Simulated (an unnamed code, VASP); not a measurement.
# One calculation of S, two programs

```
S
1.0
    -1.67936    1.67936    2.55490
     1.67936   -1.67936    2.55490
     1.67936    1.67936   -2.55490
S
1
Direct
  0.00000 0.00000 0.00000
```

Alike in both runs: task relaxation of cell and atoms; functional r2SCAN; k mesh 8 × 8 × 8; occupations gaussian, width 0.1 eV; no spin polarisation.

|  | VASP | unnamed code |
| --- | --- | --- |
| version | VASP 6.6.1 | unnamed code |
| potentials or method | VASP PAW PBE potentials, release 64 (S), cutoff 600 eV | scalar-relativistic, plane waves, PAW |
| valence electrons in the cell | 6 | 6 |

```tsv
	VASP	unnamed code	unnamed code less VASP
gap on the k mesh at the Fermi level, each at its own relaxed structure (eV)	none	none	-
relaxed volume (Å³/atom)	19.81	19.83	+0.025
relaxed length of the cell vector where the two differ most in proportion (Å)	3.945	3.943	-0.0024
```

VASP's potentials were made for PBE, not for r2SCAN. A gap of «none» marks a metal or a gap that the smearing closes.

Noted on VASP's run: the volume moved by over 15 %.
